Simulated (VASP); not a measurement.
# Al2O3 (R3m) in VASP: notebook

The runs below take Al2O3 through single point, with PBEsol.

Everything below comes from runs of VASP 6.6.1. Logs are shortened: lines on timing, memory, paths and dates and some standing lists are left out, and cuts for length are marked.

**1. The cell of the first run**

Symmetry: R3m, No. 160, trigonal system. Conventional cell: a = 3.101 Å, b = 3.101 Å, c = 16.384 Å, α = 90.00°, β = 90.00°, γ = 120.00°. Within 2.6 Å of Al (site symmetry 3m) lie 7 O at 1.91 to 2.50 Å. Within 2.4 Å of Al (site symmetry 3m) lie 5 O at 1.79 to 1.85 Å. Within 2.4 Å of O (site symmetry 3m) lie 3 Al at 1.79 Å. Within 2.4 Å of O (site symmetry 3m) lie 4 Al at 1.82 to 2.11 Å. Within 2.6 Å of O (site symmetry 3m) lie 4 Al at 1.85 to 1.91 Å and 6 O at 2.53 to 2.56 Å.

**2. Single point, PBEsol**

Input file INCAR:

```
SYSTEM = Al2O3
PREC = Accurate ; ENCUT = 600
EDIFF = 1E-6 ; ISMEAR = 0
SIGMA = 0.05 ; LREAL = .False.
LASPH = .True. ; NELM = 120
ALGO = Normal ; ISIF = 2
LWAVE = .False. ; LCHARG = .True.
GGA = PS ; LELF = .True.
LVHAR = .True. ; NBANDS = 20
GGA_COMPAT = .False.
```

Input file KPOINTS:

```
Automatic mesh
0
Gamma
  9 9 9
  0 0 0
```

Input file POSCAR:

```
Al2O3
1.0
    1.5503745204      0.8951091467      5.4613492854
   -1.5503745204      0.8951091467      5.4613492854
    0.0000000000     -1.7902182934      5.4613492854
Al O
2 3
Direct
    0.8191328198      0.8191328198      0.8191328198
    0.3067220637      0.3067220637      0.3067220637
    0.9717869623      0.9717869623      0.9717869623
    0.4178883852      0.4178883852      0.4178883852
    0.1935353343      0.1935353343      0.1935353343
```

Potentials or basis: VASP PAW PBE potentials, release 64 (Al, O).

On the command line:

```sh
> cat potpaw_PBE.64/Al/POTCAR potpaw_PBE.64/O/POTCAR > POTCAR
> mpirun -np 1 vasp_std > vasp.out
```

OUTCAR:

```text
SYSTEM = Al2O3
   PREC = Accurate
   ENCUT = 600
   EDIFF = 1E-6
   ISMEAR = 0
   LREAL = .False.
   LASPH = .True.
   NELM = 120
   ISIF = 2
   GGA = PS

 ion  position               nearest neighbor table
   1  0.819  0.819  0.819-   5 1.91   5 1.91   5 1.91   4 2.11   4 2.11   4 2.11   3 2.50   2 3.10
                             2 3.10   2 3.10
   2  0.307  0.307  0.307-   3 1.79   3 1.79   3 1.79   4 1.82   5 1.85   1 3.10   1 3.10   1 3.10

   3  0.972  0.972  0.972-   2 1.79   2 1.79   2 1.79   1 2.50
   4  0.418  0.418  0.418-   2 1.82   1 2.11   1 2.11   1 2.11
   5  0.194  0.194  0.194-   2 1.85   1 1.91   1 1.91   1 1.91

  LATTYP: Found a trigonal (rhomboedric) cell.
 ALAT       =     5.7472791437
 COS(alpha) =     0.8544612442

  Lattice vectors:

 A1 = (   1.5503745204,   0.8951091467,   5.4613492854)
 A2 = (  -1.5503745204,   0.8951091467,   5.4613492854)
 A3 = (   0.0000000000,  -1.7902182934,   5.4613492854)

Analysis of symmetry for initial positions (statically):
=====================================================================
 Subroutine PRICEL returns:
 Original cell was already a primitive cell.

 Routine SETGRP: Setting up the symmetry group for a
 trigonal (rhombohedral) supercell.

 Subroutine GETGRP returns: Found  6 space group operations
 (whereof  6 operations were pure point group operations)
 out of a pool of 12 trial point group operations.

The static configuration has the point symmetry C_3v.

Analysis of symmetry for dynamics (positions and initial velocities):
=====================================================================
 Subroutine PRICEL returns:
 Original cell was already a primitive cell.

 Routine SETGRP: Setting up the symmetry group for a
 trigonal (rhombohedral) supercell.

 Subroutine GETGRP returns: Found  6 space group operations
 (whereof  6 operations were pure point group operations)
 out of a pool of 12 trial point group operations.

The dynamic configuration has the point symmetry C_3v.

 Subroutine INISYM returns: Found  6 space group operations
 (whereof  6 operations are pure point group operations),
 and found     1 'primitive' translations

----------------------------------------------------------------------------------------

                                     Primitive cell

  volume of cell :      45.4741

  direct lattice vectors                    reciprocal lattice vectors
     1.550374520  0.895109147  5.461349285     0.322502720  0.186197032  0.061034978
    -1.550374520  0.895109147  5.461349285    -0.322502720  0.186197032  0.061034978
     0.000000000 -1.790218293  5.461349285     0.000000000 -0.372394065  0.061034978

  length of vectors
     5.747279144  5.747279144  5.747279144     0.377362701  0.377362701  0.377362701

  position of ions in fractional coordinates (direct lattice)
     0.819132820  0.819132820  0.819132820
     0.306722064  0.306722064  0.306722064
     0.971786962  0.971786962  0.971786962
     0.417888385  0.417888385  0.417888385
     0.193535334  0.193535334  0.193535334

  ion indices of the primitive-cell ions
   primitive index   ion index
                 1           1
                 2           2
                 3           3
                 4           4
                 5           5

----------------------------------------------------------------------------------------

 KPOINTS: Automatic mesh

Automatic generation of k-mesh.
 Grid dimensions read from file:
 generate k-points for:    9    9    9

 Generating k-lattice:

  Cartesian coordinates                     Fractional coordinates (reciprocal lattice)
     0.035833636  0.020688559  0.006781664     0.111111111  0.000000000  0.000000000
    -0.035833636  0.020688559  0.006781664     0.000000000  0.111111111  0.000000000
     0.000000000 -0.041377118  0.006781664     0.000000000  0.000000000  0.111111111

  Length of vectors
     0.041929189  0.041929189  0.041929189

  Shift w.r.t. Gamma in fractional coordinates (k-lattice)
     0.000000000  0.000000000  0.000000000

 Subroutine IBZKPT returns following result:
 ===========================================

 Found     85 irreducible k-points:

 Following reciprocal coordinates:
            Coordinates               Weight
  0.000000  0.000000  0.000000      1.000000
  0.111111  0.000000  0.000000      6.000000
  0.222222 -0.000000  0.000000      6.000000
  0.333333 -0.000000  0.000000      6.000000
  0.444444 -0.000000  0.000000      6.000000
  0.111111  0.111111  0.000000      6.000000
[... 16 lines left out ...]
 -0.333333  0.333333  0.000000      6.000000
  0.444444  0.444444  0.000000      6.000000
 [... further k-points ...]
   k-points           NKPTS =     85   k-points in BZ     NKDIM =     85   number of bands    NBANDS=     20
   number of dos      NEDOS =    301   number of ions     NIONS =      5
   total plane-waves  NPLWV = 110592
   dimension x,y,z NGX =    48 NGY =   48 NGZ =   48
   dimension x,y,z NGXF=    96 NGYF=   96 NGZF=   96
   ions per type =               2   3
   NGX,Y,Z   is equivalent  to a cutoff of  13.88, 13.88, 13.88 a.u.
   NGXF,Y,Z  is equivalent  to a cutoff of  27.77, 27.77, 27.77 a.u.
 SYSTEM =  Al2O3
   PREC   = accura    normal or accurate (medium, high low for compatibility)
   ISTART =      0    job   : 0-new  1-cont  2-samecut
   ICHARG =      2    charge: 1-file 2-atom 10-const
   ISPIN  =      1    spin polarized calculation?
   LNONCOLLINEAR =      F non collinear calculations
   LSORBIT =      F    spin-orbit coupling
   LASPH  =      T    aspherical Exc in radial PAW
   ENCUT  =  600.0 eV  44.10 Ry    6.64 a.u.  11.48 11.48 11.48*2*pi/ulx,y,z
   NELM   =    120;   NELMIN=  2; NELMDL= -5     # of ELM steps
   EDIFF  = 0.1E-05   stopping-criterion for ELM
   LREAL  =      F    real-space projection
[... 7 lines left out ...]
   TEBEG  =    0.0;   TEEND  =   0.0 temperature during run
   PSTRESS=    0.0 pullay stress
   NELECT =      24.0000    total number of electrons
   NUPDOWN=      -1.0000    fix difference up-down
   EMIN   =  10.00;   EMAX   =-10.00  energy-range for DOS
   EFERMI =   0.00;   METHOD = LEGACY
   ISMEAR =     0;   SIGMA  =   0.05  broadening in eV -4-tet -1-fermi 0-gaus
   EFERMI_NEDOS =   21; number of points for ismear=-14 and -15
   IALGO  =     38    algorithm
   IMIX   =      4    mixing-type and parameters
     AMIX     =   0.40;   BMIX     =  1.00
     AMIX_MAG =   1.60;   BMIX_MAG =  1.00
  volume/ion in A,a.u.               =       9.09        61.37
  Fermi-wavevector in a.u.,A,eV,Ry     =   1.322992  2.500093 23.814393  1.750309
  Thomas-Fermi vector in A             =   2.452633
   LORBIT       =      0    0 simple, 1 ext, 2 COOP (PROOUT), +10 PAW based schemes
   GGA     = PS    functional components
   LHFCALC =     F    Hartree Fock is set to
   AEXX    =    0.0000 exact exchange contribution
   IVDW    =     0    specifies the selected vdW correction
   LEPSILON=     F    determine dielectric tensor
   LRPA    =     F    only Hartree local field effects (RPA)
 non-spin polarized calculation
 Gauss-broadening in eV      SIGMA  =   0.05
  energy-cutoff  :      600.00
  volume of cell :       45.47
 maximum number of plane-waves:      1534
 NGX is ok and might be reduce to    48
   NGX = 23   NGY = 23   NGZ = 23

 number of electron      24.0000000 magnetization

 Free energy of the ion-electron system (eV)
  ---------------------------------------------------
  ext. energy  EPLUGINS =         0.00000000
  ---------------------------------------------------
  free energy    TOTEN  =       -38.31778066 eV

  energy without entropy =      -38.31778066  energy(sigma->0) =      -38.31778066

 E-fermi :   6.4039     XC(G=0): -11.5634

 val. band max:        6.1341237408   @ k =   0.0000   0.0000   0.0000
 cond. band min:       9.9717327515   @ k =   0.0000   0.0000   0.0000
 fundamental gap:      3.8376090107
 Fermi energy:         6.4038810981

 k-point     1 :       0.0000    0.0000    0.0000
  band No.  band energies     occupation
      1     -13.6899      2.00000
      2     -11.7616      2.00000
      3     -10.1914      2.00000
      4       0.9200      2.00000
      5       2.0380      2.00000
      6       2.4138      2.00000
[... 12 lines left out ...]
     19      19.2785      0.00000
     20      20.9385      0.00000

 k-point     2 :       0.1111    0.0000    0.0000
  band No.  band energies     occupation
      1     -13.5671      2.00000
      2     -11.7277      2.00000
      3     -10.1436      2.00000
      4       0.6608      2.00000
      5       1.5251      2.00000
      6       2.2949      2.00000
[... 12 lines left out ...]
     19      19.5998      0.00000
     20      20.3324      0.00000

 k-point     3 :       0.2222   -0.0000    0.0000
  band No.  band energies     occupation
      1     -13.2252      2.00000
      2     -11.6463      2.00000
      3     -10.0388      2.00000
      4       0.0266      2.00000
      5       0.8358      2.00000
      6       2.0299      2.00000
[... 12 lines left out ...]
     19      19.3619      0.00000
     20      20.4272      0.00000

 k-point     4 :       0.3333   -0.0000    0.0000
  band No.  band energies     occupation
      1     -12.7529      2.00000
      2     -11.5793      2.00000
      3      -9.9611      2.00000
      4      -0.6083      2.00000
      5       0.1480      2.00000
      6       1.7559      2.00000
[... 12 lines left out ...]
     19      19.9017      0.00000
     20      20.2723      0.00000

 k-point     5 :       0.4444   -0.0000    0.0000
  band No.  band energies     occupation
      1     -12.3409      2.00000
      2     -11.5953      2.00000
      3      -9.9477      2.00000
      4      -0.9761      2.00000
      5      -0.2906      2.00000
      6       1.5288      2.00000
[... 12 lines left out ...]
     19      20.2267      0.00000
     20      20.7313      0.00000

 k-point     6 :       0.1111    0.1111    0.0000
  band No.  band energies     occupation
      1     -13.5590      2.00000
      2     -11.7529      2.00000
      3     -10.1243      2.00000
      4       0.6520      2.00000
      5       1.4895      2.00000
      6       2.2720      2.00000
[... 12 lines left out ...]
     19      19.5708      0.00000
     20      20.4006      0.00000

 k-point     7 :       0.2222    0.1111    0.0000
  band No.  band energies     occupation
      1     -13.3196      2.00000
      2     -11.7095      2.00000
      3     -10.0405      2.00000
      4       0.2725      2.00000
      5       0.9875      2.00000
      6       1.8918      2.00000
[... 12 lines left out ...]
     19      19.6474      0.00000
     20      20.0358      0.00000
[... 277 lines left out ...]
 k-point    20 :       0.3333    0.3333    0.0000
  band No.  band energies     occupation
      1     -12.6993      2.00000
      2     -11.6775      2.00000
      3      -9.9178      2.00000
      4      -0.6983      2.00000
      5       0.2868      2.00000
      6       1.6063      2.00000
[... 12 lines left out ...]
     19      19.9166      0.00000
     20      19.9672      0.00000

 k-point    21 :       0.4444    0.3333    0.0000
  band No.  band energies     occupation
      1     -12.4034      2.00000
      2     -11.6610      2.00000
      3      -9.9190      2.00000
      4      -0.9115      2.00000
      5       0.1812      2.00000
      6       0.8922      2.00000
[... 12 lines left out ...]
     19      19.6358      0.00000
     20      20.4601      0.00000

 k-point    22 :      -0.4444    0.3333   -0.0000
  band No.  band energies     occupation
      1     -12.0945      2.00000
      2     -11.6787      2.00000
      3      -9.9265      2.00000
      4      -0.7981      2.00000
      5      -0.0779      2.00000
      6       0.5070      2.00000
[... 12 lines left out ...]
     19      19.6054      0.00000
     20      20.6338      0.00000

 k-point    23 :      -0.3333    0.3333    0.0000
  band No.  band energies     occupation
      1     -11.9316      2.00000
      2     -11.7284      2.00000
      3      -9.9189      2.00000
      4      -0.5376      2.00000
      5      -0.1988      2.00000
      6       0.1620      2.00000
[... 12 lines left out ...]
     19      20.0924      0.00000
     20      20.4269      0.00000

 k-point    24 :       0.4444    0.4444    0.0000
  band No.  band energies     occupation
      1     -12.2674      2.00000
      2     -11.6913      2.00000
      3      -9.9320      2.00000
      4      -1.2150      2.00000
      5       0.0911      2.00000
      6       1.2754      2.00000
[... 12 lines left out ...]
     19      19.6869      0.00000
     20      20.7335      0.00000

 [... further k-points ...]
[... 5 lines left out ...]
  --------------------------------------------------------------------------------------
  -------------------------------------------------------------------------------------
  Total       -1.3480410     -1.3480410      3.1584483      0.0000000     -0.0000000      0.0000000
  in kB      -47.4952167    -47.4952167    111.2808748      0.0000000     -0.0000000      0.0000000
  external PRESSURE =       5.4301471 kB  Pullay stress =       0.0000000 kB

 VOLUME and BASIS-vectors are now :
 -----------------------------------------------------------------------------
  energy-cutoff  :      600.00
  volume of cell :       45.47
      direct lattice vectors                 reciprocal lattice vectors
     1.550374520  0.895109147  5.461349285     0.322502720  0.186197032  0.061034978
    -1.550374520  0.895109147  5.461349285    -0.322502720  0.186197032  0.061034978
     0.000000000 -1.790218293  5.461349285     0.000000000 -0.372394065  0.061034978

 POSITION                                       TOTAL-FORCE (eV/Angst)
 -----------------------------------------------------------------------------------
      0.00000      0.00000     13.42071         0.000000     -0.000000     -2.929333
      0.00000      0.00000      5.02535         0.000000      0.000000      1.707297
      0.00000      0.00000     15.92180         0.000000      0.000000     -1.117517
      0.00000      0.00000      6.84670         0.000000      0.000000      1.611890
      0.00000      0.00000      3.17089         0.000000      0.000000      0.727664
 -----------------------------------------------------------------------------------
    total drift:                                0.000000     -0.000000     -0.000594

  FREE ENERGIE OF THE ION-ELECTRON SYSTEM (eV)
  ---------------------------------------------------
  free  energy   TOTEN  =       -38.3177806637 eV

  energy  without entropy=      -38.3177806637  energy(sigma->0) =      -38.31778066
```

Run time: 5.9 min. Hardware: 1 thread of Intel Xeon 8259CL, shared host; peak memory 0.34 GiB.

Results:

```yaml
Free_energy: -38.3178 eV
Pressure: 0.5 GPa
Largest_force: 2.929 eV/Å
Band_gap_on_the_k_mesh: 3.84 eV
```

Forces in eV/Å, atoms in the order of the input:
```
Al   0.000  0.000 -2.929
Al   0.000  0.000  1.707
O    0.000  0.000 -1.118
O    0.000  0.000  1.612
O    0.000  0.000  0.728
```

Levels at points of the mesh, in eV from the valence-band top:
| k point | band 9 | band 10 | band 11 | band 12 | band 13 | band 14 | band 15 | band 16 |
| --- | --- | --- | --- | --- | --- | --- | --- | --- |
| (0.00, 0.00, 0.00) | -2.94 | -0.48 | -0.48 | 0.00 | 3.84 | 7.22 | 7.89 | 11.30 |

Caveat: the stress differs along the axes, from -5 to 11 GPa; the PAW data sets were made with another functional, which shifts forces and pressure a little. A k mesh can miss the band edges.

**3. Single point, PBEsol**

Input file INCAR:

```
SYSTEM = Al2O3
PREC = Accurate ; ENCUT = 600
EDIFF = 1E-6 ; ISMEAR = 0
SIGMA = 0.05 ; LREAL = .False.
LASPH = .True. ; NELM = 120
ALGO = Normal ; ISIF = 2
LWAVE = .False. ; LCHARG = .False.
GGA = PS ; NBANDS = 20
GGA_COMPAT = .False.
```

KPOINTS is that of step 2.

Input file POSCAR:

```
Al2O3
1.0
    1.4696893921      0.8485255662      6.0774595743
   -1.4696893921      0.8485255662      6.0774595743
    0.0000000000     -1.6970511324      6.0774595743
Al O
2 3
Direct
    0.8010329419      0.8010329419      0.8010329419
    0.3067220637      0.3067220637      0.3067220637
    0.9717869623      0.9717869623      0.9717869623
    0.4178883852      0.4178883852      0.4178883852
    0.1935353343      0.1935353343      0.1935353343
```

Potentials or basis: VASP PAW PBE potentials, release 64 (Al, O).

On the command line:

```sh
> cat potpaw_PBE.64/Al/POTCAR potpaw_PBE.64/O/POTCAR > POTCAR
> mpirun -np 1 vasp_std > vasp.out
```

Run time: 9 min. Hardware: 1 thread of Intel Xeon 8259CL, shared host; peak memory 0.36 GiB.

The run converged. Its results:

| Item | Value |
| --- | --- |
| Free energy | -38.4721 eV |
| Pressure | 3.7 GPa |
| Largest force | 2.408 eV/Å |
| Band gap on the k mesh | 4.19 eV |

Forces in eV/Å, atoms in the order of the input:
```
Al   0.000  0.000  2.408
Al   0.000  0.000 -0.981
O    0.000  0.000  0.439
O    0.000  0.000 -1.111
O    0.000  0.000 -0.756
```

Stress tensor (GPa, compression positive):
```
 13.36   0.00   0.00
  0.00  13.36   0.00
  0.00   0.00 -15.67
```

Levels at points of the mesh, in eV from the valence-band top:
| k point | band 10 | band 11 | band 12 | band 13 | band 14 | band 15 |
| --- | --- | --- | --- | --- | --- | --- |
| (0.00, 0.00, 0.00) | -0.08 | -0.08 | 0.00 | 4.19 | 7.61 | 8.24 |

Caveat: the stress differs along the axes, from -16 to 13 GPa; the PAW data sets were made with another functional, which shifts forces and pressure a little.
